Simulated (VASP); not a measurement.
# BN (Cm) in VASP: single point with PBE

Aim: the single point of BN with PBE.

All numbers are computed with VASP 6.6.1; they aren't measurements. Logs are shortened: lines on timing, memory, paths and dates and some standing lists are left out, and cuts for length are marked.

**1. The cell of the first run**

It takes space group Cm (No. 8, monoclinic). The conventional cell has a = 4.424 Å, b = 2.554 Å, c = 12.872 Å, α = 90.00°, β = 99.89°, γ = 90.00°. B (site symmetry m) has 4 N at 1.57 to 1.58 Å within 2.1 Å. B (site symmetry m) has 4 N at 1.57 to 1.58 Å within 2.1 Å. Within 2.1 Å of B (site symmetry m) lie 4 N at 1.57 to 1.58 Å. Within 2.1 Å of B (site symmetry m) lie 5 N at 1.57 to 2.03 Å. Within 2.1 Å of B (site symmetry m) lie 4 N at 1.57 to 1.58 Å. B (site symmetry m) has 4 N at 1.57 to 1.58 Å within 2.1 Å. N (site symmetry m) has 4 B at 1.57 to 1.58 Å within 2.1 Å. N (site symmetry m) has 4 B at 1.57 to 1.58 Å within 2.1 Å.

**2. Single point, PBE (the part above a cut slid along it)**

Input file INCAR:

```
SYSTEM = BN
PREC = Accurate ; ENCUT = 520
EDIFF = 1E-6 ; ISMEAR = 0
SIGMA = 0.05 ; LREAL = .False.
LASPH = .True. ; NELM = 60
ALGO = Normal ; ISIF = 2
LWAVE = .False. ; LCHARG = .False.
GGA = PE ; NBANDS = 36
ISYM = 0
```

Input file KPOINTS:

```
regular mesh
0
Gamma
  10 10 2
  0 0 0
```

Input file POSCAR:

```
BN
1.0
   -2.5539396017      0.0000000000      0.0000000000
    1.2769698009     -2.2117765748      0.0000000000
   -1.2769698008      0.0000000000     12.6805650000
B N
6 6
Direct
    0.2188126667      0.6666666667      0.2290413333
    0.0521460000      0.6666666667      0.5623746667
   -0.1145206667      0.6666666667      0.8957080000
    0.6354793333      0.3333333333      0.0623746667
    0.4688126667      0.3333333333      0.3957080000
    0.3021460000      0.3333333333      0.7290413333
    0.2812206667      0.6666666667      0.1042253333
    0.1145540000      0.6666666667      0.4375586667
   -0.0521126667      0.6666666667      0.7708920000
    0.1978873333      0.3333333333      0.9375586667
    0.5312206667      0.3333333333      0.2708920000
    0.3645540000      0.3333333333      0.6042253333
```

Potentials or basis: VASP PAW PBE potentials, release 64 (B, N).

On the command line:

```sh
$ cat potpaw_PBE.64/B/POTCAR potpaw_PBE.64/N/POTCAR > POTCAR
$ mpirun -np 1 vasp_std > vasp.out
```

OUTCAR:

```text
SYSTEM = BN
   PREC = Accurate
   ENCUT = 520
   EDIFF = 1E-6
   ISMEAR = 0
   LREAL = .False.
   LASPH = .True.
   NELM = 60
   ISIF = 2
   GGA = PE
   ISYM = 0

 ion  position               nearest neighbor table
   1  0.219  0.667  0.229-  11 1.57  11 1.57  11 1.57   7 1.58
   2  0.052  0.667  0.562-  12 1.57  12 1.57  12 1.57   8 1.58
   3  0.885  0.667  0.896-  10 1.57  10 1.57  10 1.57   9 1.58
   4  0.635  0.333  0.062-   7 1.57   7 1.57   7 1.57
   5  0.469  0.333  0.396-   8 1.57   8 1.57   8 1.57  11 1.58
   6  0.302  0.333  0.729-   9 1.57   9 1.57   9 1.57  12 1.58
   7  0.281  0.667  0.104-   4 1.57   4 1.57   4 1.57   1 1.58
   8  0.115  0.667  0.438-   5 1.57   5 1.57   5 1.57   2 1.58
   9  0.948  0.667  0.771-   6 1.57   6 1.57   6 1.57   3 1.58
  10  0.198  0.333  0.938-   3 1.57   3 1.57   3 1.57
  11  0.531  0.333  0.271-   1 1.57   1 1.57   1 1.57   5 1.58
  12  0.365  0.333  0.604-   2 1.57   2 1.57   2 1.57   6 1.58

IMPORTANT INFORMATION: All symmetrisations will be switched off!
NOSYMM: (Re-)initialisation of all symmetry stuff for point group C_1.

----------------------------------------------------------------------------------------

                                     Primitive cell

  volume of cell :      71.6293

  direct lattice vectors                    reciprocal lattice vectors
    -2.553939602  0.000000000  0.000000000    -0.391551938 -0.226062617 -0.039430420
     1.276969801 -2.211776575  0.000000000     0.000000000 -0.452125233  0.000000000
    -1.276969801  0.000000000 12.680565000     0.000000000  0.000000000  0.078860839

  length of vectors
     2.553939602  2.553939602 12.744700098     0.453841365  0.452125233  0.078860839

  position of ions in fractional coordinates (direct lattice)
     0.218812667  0.666666667  0.229041333
     0.052146000  0.666666667  0.562374667
     0.885479333  0.666666667  0.895708000
     0.635479333  0.333333333  0.062374667
     0.468812667  0.333333333  0.395708000
     0.302146000  0.333333333  0.729041333
     0.281220667  0.666666667  0.104225333
     0.114554000  0.666666667  0.437558667
     0.947887333  0.666666667  0.770892000
     0.197887333  0.333333333  0.937558667
     0.531220667  0.333333333  0.270892000
     0.364554000  0.333333333  0.604225333

  ion indices of the primitive-cell ions
   primitive index   ion index
                 1           1
                 2           2
                 3           3
                 4           4
                 5           5
                 6           6
                 7           7
                 8           8
                 9           9
                10          10
                11          11
                12          12

----------------------------------------------------------------------------------------

 KPOINTS: regular mesh

Automatic generation of k-mesh.
 Grid dimensions read from file:
 generate k-points for:   10   10    2

 Generating k-lattice:

  Cartesian coordinates                     Fractional coordinates (reciprocal lattice)
    -0.039155194 -0.022606262 -0.003943042     0.100000000  0.000000000  0.000000000
     0.000000000 -0.045212523  0.000000000     0.000000000  0.100000000  0.000000000
     0.000000000  0.000000000  0.039430420     0.000000000  0.000000000  0.500000000

  Length of vectors
     0.045384137  0.045212523  0.039430420

  Shift w.r.t. Gamma in fractional coordinates (k-lattice)
     0.000000000  0.000000000  0.000000000

 -----------------------------------------------------------------------------
|                                                                             |
|           W    W    AA    RRRRR   N    N  II  N    N   GGGG   !!!           |
|           W    W   A  A   R    R  NN   N  II  NN   N  G    G  !!!           |
|           W    W  A    A  R    R  N N  N  II  N N  N  G       !!!           |
|           W WW W  AAAAAA  RRRRR   N  N N  II  N  N N  G  GGG   !            |
|           WW  WW  A    A  R   R   N   NN  II  N   NN  G    G                |
|           W    W  A    A  R    R  N    N  II  N    N   GGGG   !!!           |
|                                                                             |
|     Your reciprocal lattice and k-lattice belong to different lattice       |
|     classes:                                                                |
|                                                                             |
|        The reciprocal lattice is body-centered orthorhombic,                |
|        whereas your k-lattice is base-centered monoclinic.                  |
|                                                                             |
|     Results are often still useful ...                                      |
|                                                                             |
 -----------------------------------------------------------------------------

 WARNING: IBZKPT: internal override: KBLOWUP is changed to .FALSE.
      ... skipping the blow-up phase ...

 Subroutine IBZKPT returns following result:
 ===========================================

 Found    104 irreducible k-points:

 Following reciprocal coordinates:
            Coordinates               Weight
  0.000000  0.000000  0.000000      1.000000
  0.100000 -0.000000 -0.000000      2.000000
  0.200000 -0.000000 -0.000000      2.000000
  0.300000  0.000000  0.000000      2.000000
  0.400000 -0.000000  0.000000      2.000000
  0.500000  0.000000  0.000000      1.000000
[... 16 lines left out ...]
 -0.400000  0.200000 -0.000000      2.000000
 -0.300000  0.200000 -0.000000      2.000000
 [... further k-points ...]
   k-points           NKPTS =    104   k-points in BZ     NKDIM =    104   number of bands    NBANDS=     36
   number of dos      NEDOS =    301   number of ions     NIONS =     12
   total plane-waves  NPLWV =  38400
   dimension x,y,z NGX =    20 NGY =   20 NGZ =   96
   dimension x,y,z NGXF=    40 NGYF=   40 NGZF=  192
   ions per type =               6   6
   NGX,Y,Z   is equivalent  to a cutoff of  13.02, 13.02, 12.52 a.u.
   NGXF,Y,Z  is equivalent  to a cutoff of  26.04, 26.04, 25.05 a.u.
 SYSTEM =  BN
   PREC   = accura    normal or accurate (medium, high low for compatibility)
   ISTART =      0    job   : 0-new  1-cont  2-samecut
   ICHARG =      2    charge: 1-file 2-atom 10-const
   ISPIN  =      1    spin polarized calculation?
   LNONCOLLINEAR =      F non collinear calculations
   LSORBIT =      F    spin-orbit coupling
   LASPH  =      T    aspherical Exc in radial PAW
   ENCUT  =  520.0 eV  38.22 Ry    6.18 a.u.   4.75  4.75 23.70*2*pi/ulx,y,z
   NELM   =     60;   NELMIN=  2; NELMDL= -5     # of ELM steps
   EDIFF  = 0.1E-05   stopping-criterion for ELM
   LREAL  =      F    real-space projection
   EDIFFG = 0.1E-04   stopping-criterion for IOM
   NSW    =      0    number of steps for IOM
   IBRION =     -1    ionic relax: 0-MD 1-quasi-New 2-CG
   NFREE  =      0    steps in history (QN), initial steepest desc. (CG)
   ISIF   =      2    stress and relaxation
   ISYM   =      0    0-nonsym 1-usesym 2-fastsym
   POTIM  = 0.5000    time-step for ionic-motion
   TEBEG  =    0.0;   TEEND  =   0.0 temperature during run
   PSTRESS=    0.0 pullay stress
   NELECT =      48.0000    total number of electrons
   NUPDOWN=      -1.0000    fix difference up-down
   EMIN   =  10.00;   EMAX   =-10.00  energy-range for DOS
   EFERMI =   0.00;   METHOD = LEGACY
   ISMEAR =     0;   SIGMA  =   0.05  broadening in eV -4-tet -1-fermi 0-gaus
   EFERMI_NEDOS =   21; number of points for ismear=-14 and -15
   IALGO  =     38    algorithm
   IMIX   =      4    mixing-type and parameters
     AMIX     =   0.40;   BMIX     =  1.00
     AMIX_MAG =   1.60;   BMIX_MAG =  1.00
  volume/ion in A,a.u.               =       5.97        40.28
  Fermi-wavevector in a.u.,A,eV,Ry     =   1.432600  2.707222 27.923836  2.052344
  Thomas-Fermi vector in A             =   2.552210
   LORBIT       =      0    0 simple, 1 ext, 2 COOP (PROOUT), +10 PAW based schemes
   GGA     = PE    functional components
   LHFCALC =     F    Hartree Fock is set to
   AEXX    =    0.0000 exact exchange contribution
   IVDW    =     0    specifies the selected vdW correction
   LEPSILON=     F    determine dielectric tensor
   LRPA    =     F    only Hartree local field effects (RPA)
 non-spin polarized calculation
 Gauss-broadening in eV      SIGMA  =   0.05
  energy-cutoff  :      520.00
  volume of cell :       71.63
 maximum number of plane-waves:      1952
   NGX =  9   NGY =  9   NGZ = 47

 number of electron      47.9999995 magnetization

 Free energy of the ion-electron system (eV)
  ---------------------------------------------------
  ext. energy  EPLUGINS =         0.00000000
  ---------------------------------------------------
  free energy    TOTEN  =      -101.74933781 eV

  energy without entropy =     -101.74933781  energy(sigma->0) =     -101.74933781

 E-fermi :   8.0298     XC(G=0): -12.7945

 val. band max:        7.7433286992   @ k =   0.0000   0.0000   0.0000
 cond. band min:      10.4049521306   @ k =   0.5000   0.5000   0.5000
 fundamental gap:      2.6616234314
 Fermi energy:         8.0298226753

 k-point     1 :       0.0000    0.0000    0.0000
  band No.  band energies     occupation
      1     -12.9241      2.00000
      2     -12.2301      2.00000
      3     -12.0232      2.00000
      4     -10.4147      2.00000
      5     -10.2137      2.00000
      6      -8.6197      2.00000
[... 28 lines left out ...]
     35      17.1443      0.00000
     36      17.2736      0.00000

 k-point     2 :       0.1000   -0.0000   -0.0000
  band No.  band energies     occupation
      1     -12.7084      2.00000
      2     -12.0328      2.00000
      3     -11.7932      2.00000
      4     -10.2641      2.00000
      5      -9.9714      2.00000
      6      -8.4551      2.00000
[... 28 lines left out ...]
     35      17.5737      0.00000
     36      17.6114      0.00000
[... 817 lines left out ...]
     35      19.0630      0.00000
     36      19.3980      0.00000

 k-point    24 :      -0.3000    0.2000   -0.0000
  band No.  band energies     occupation
      1     -11.4567      2.00000
      2     -10.8790      2.00000
      3     -10.4685      2.00000
      4      -9.3350      2.00000
      5      -8.6982      2.00000
      6      -7.5823      2.00000
[... 28 lines left out ...]
     35      18.6114      0.00000
     36      18.8179      0.00000

 [... further k-points ...]
[... 5 lines left out ...]
  --------------------------------------------------------------------------------------
  -------------------------------------------------------------------------------------
  Total       -4.5644504      1.0072590      5.4776796      0.0000033     -3.4049191      0.0000151
  in kB     -102.0959686     22.5300033    122.5227478      0.0000741    -76.1599939      0.0003383
  external PRESSURE =      14.3189275 kB  Pullay stress =       0.0000000 kB

 VOLUME and BASIS-vectors are now :
 -----------------------------------------------------------------------------
  energy-cutoff  :      520.00
  volume of cell :       71.63
      direct lattice vectors                 reciprocal lattice vectors
    -2.553939602  0.000000000  0.000000000    -0.391551938 -0.226062617 -0.039430420
     1.276969801 -2.211776575  0.000000000     0.000000000 -0.452125233  0.000000000
    -1.276969801  0.000000000 12.680565000     0.000000000  0.000000000  0.078860839

 POSITION                                       TOTAL-FORCE (eV/Angst)
 -----------------------------------------------------------------------------------
      0.00000     -1.47452      2.90437         0.000003     -0.314840      0.384660
      0.00000     -1.47452      7.13123         0.000010      0.000327      0.192437
     -2.55394     -1.47452     11.35808         0.000010     -0.720030      0.005724
     -1.27697     -0.73726      0.79095         0.000006      0.212383      1.076578
     -1.27697     -0.73726      5.01780         0.000006     -0.023976      0.196376
     -1.27697     -0.73726      9.24466         0.000007      0.005610      0.223668
      0.00000     -1.47452      1.32164        -0.000056     -1.089832      0.924254
      0.00000     -1.47452      5.54849         0.000068     -0.002569     -0.194307
     -2.55394     -1.47452      9.77535        -0.000032      0.116094     -0.459184
     -1.27697     -0.73726     11.88877         0.000062      1.867393     -1.973358
     -1.27697     -0.73726      3.43506        -0.000031     -0.052906     -0.173554
     -1.27697     -0.73726      7.66192        -0.000053      0.002344     -0.203296
 -----------------------------------------------------------------------------------
    total drift:                               -0.000019     -0.000020     -0.000141

  FREE ENERGIE OF THE ION-ELECTRON SYSTEM (eV)
  ---------------------------------------------------
  free  energy   TOTEN  =      -101.7493378070 eV

  energy  without entropy=     -101.7493378070  energy(sigma->0) =     -101.74933781
```

Run time: 3.7 min. Hardware: 1 thread of Intel Xeon Platinum 8259CL at 2.50GHz (Skylake/Cascade Lake), shared host; peak memory 0.31 GiB.

Results:

| Item | Value |
| --- | --- |
| Free energy | -101.7493 eV |
| Pressure | 1.4 GPa |
| Largest force | 2.717 eV/Å |
| Band gap on the k mesh | 2.66 eV (least direct gap 3.51 eV) |

Forces on the atoms (eV/Å):
```
B    0.000 -0.315  0.385
B    0.000  0.000  0.192
B    0.000 -0.720  0.006
B    0.000  0.212  1.077
B    0.000 -0.024  0.196
B    0.000  0.006  0.224
N    0.000 -1.090  0.924
N    0.000 -0.003 -0.194
N    0.000  0.116 -0.459
N    0.000  1.867 -1.973
N    0.000 -0.053 -0.174
N    0.000  0.002 -0.203
```

Stress tensor (GPa, compression positive):
```
-10.21   0.00   0.00
  0.00   2.25  -7.62
  0.00  -7.62  12.25
```

Levels at points of the mesh, in eV from the valence-band top:
```tsv
k point	band 21	band 22	band 23	band 24	band 25	band 26	band 27	band 28
(0.00, 0.00, 0.00)	-0.58	-0.25	-0.19	0.00	6.61	7.80	7.92	8.37
(0.50, 0.00, 0.00)	-3.67	-3.06	-2.44	-0.85	2.66	6.15	6.39	6.66
(0.00, 0.50, 0.00)	-3.48	-2.79	-2.48	-2.44	4.34	6.14	6.35	6.47
(0.50, 0.50, 0.00)	-3.69	-3.09	-2.43	-0.90	2.71	6.18	6.46	6.66
(0.00, 0.00, 0.50)	-0.72	-0.54	-0.19	-0.17	6.67	7.83	7.86	8.40
(0.50, 0.00, 0.50)	-3.69	-3.09	-2.43	-0.90	2.71	6.18	6.46	6.66
(0.00, 0.50, 0.50)	-3.38	-3.20	-2.61	-2.32	4.35	6.16	6.35	6.57
(0.50, 0.50, 0.50)	-3.67	-3.06	-2.44	-0.85	2.66	6.15	6.39	6.66
```

Caveat: the cell differs from its parent crystal (the part above a cut slid along it); the stress differs along the axes, from -10 to 12 GPa; forces of over 1 eV/Å act on the atoms, so gaps and moduli don't describe the material at rest.
